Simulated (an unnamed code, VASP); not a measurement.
# Two plane-wave programs on BeAg2F4

File INCAR:

```
ALGO = Normal
EDIFF = 1E-6
EDIFFG = -0.04
ENCUT = 600
GGA = PE
IBRION = 2
ISIF = 3
ISMEAR = 0
LASPH = T
LCHARG = F
LREAL = F
LWAVE = F
NELM = 60
NSW = 90
PREC = Accurate
SIGMA = 0.1
```

KPOINTS

```
k-points
0
Gamma
  8 8 8
```

The input POSCAR:

```
BeAg2F4
1.0
   -1.7396008100      1.7396008100      6.3863069200
    1.7396008100     -1.7396008100      6.3863069200
    1.7396008100      1.7396008100     -6.3863069200
Be Ag F
1 2 4
Direct
    0.0000000000      0.0000000000      0.0000000000
    0.6437500000      0.6437500000      0.0000000000
    0.3562500000      0.3562500000      0.0000000000
    0.0000000000      0.5000000000      0.5000000000
    0.5000000000      0.0000000000      0.5000000000
    0.2500000000      0.7500000000      0.5000000000
    0.7500000000      0.2500000000      0.5000000000
```

Input for the unnamed code:

```yaml
crystal:
  lattice:
    - [-1.73960081, 1.73960081, 6.38630692]
    - [1.73960081, -1.73960081, 6.38630692]
    - [1.73960081, 1.73960081, -6.38630692]
  atoms:
    - { symbol: Be, position: [0.0, 0.0, 0.0] }
    - { symbol: Ag, position: [0.64375, 0.64375, 0.0] }
    - { symbol: Ag, position: [0.35625, 0.35625, 0.0] }
    - { symbol: F, position: [0.0, 0.5, 0.5] }
    - { symbol: F, position: [0.5, 0.0, 0.5] }
    - { symbol: F, position: [0.25, 0.75, 0.5] }
    - { symbol: F, position: [0.75, 0.25, 0.5] }
basis:
  ecutwfc: 420
kpoints:
  mp_grid: { grid: [8, 8, 8] }
hamiltonian:
  xc: pbe
scf:
  occupations: { method: gaussian, width: 0.1 }
  lower_state_search: "off"
output:
  forces: true
  stress: true
  eigenvalues: true
relax:
  adjacent_minimum: "off"
  f_tol: 0.04
  max_steps: 70
  cell: { stress_tol: 0.4 }
```

Alike in both runs: task relaxation of cell and atoms; functional PBE; k mesh 8 × 8 × 8; occupations gaussian, width 0.1 eV; no spin polarisation.

|  | VASP | unnamed code |
| --- | --- | --- |
| version | VASP 6.6.1 | unnamed code |
| potentials or method | VASP PAW PBE potentials, release 64 (Be, Ag, F), cutoff 600 eV | scalar-relativistic, plane waves, PAW |
| valence electrons in the cell | 52 | 68 |

VASP gave:

| Property | Result |
| --- | --- |
| gap on the k mesh at the Fermi level, each at its own relaxed structure (eV) | none |
| relaxed volume (Å³/atom) | 13.70 |
| relaxed cell length with the largest relative difference (Å) | 7.935 |

What did the unnamed code give for the same quantities?

gap on the k mesh at the Fermi level, each at its own relaxed structure (eV): none; relaxed volume (Å³/atom): 14.03; relaxed cell length with the largest relative difference (Å): 8.137.

A gap of «none» marks a metal or a gap that the smearing closes. VASP's potentials hold 52 valence electrons a cell and the unnamed code's 68, so a difference there can come from the potentials and not from the codes.

Noted on VASP's run: the volume moved by over 15 %.

Time and hardware:

|  | unnamed code | VASP |
| --- | --- | --- |
| wall time | 276 s | not given |
| run on | 1 thread | 1 core |
| processor | Intel Xeon at 2.5 GHz (Skylake/Cascade Lake) | Intel Xeon 6975P-C (Granite Rapids) |
| launch command | `dft run input.yaml --threads 1 --pin off --max-ram 2560MiB --backend cpu --events-out ev --progress --plain --runs-dir out` | `mpirun -np 1 vasp_std > vasp.out` |

Each time is that of a single run on a shared host, so it is rough. The unnamed code's time covers its whole relaxation, of 11 steps. The unnamed code was a development build.
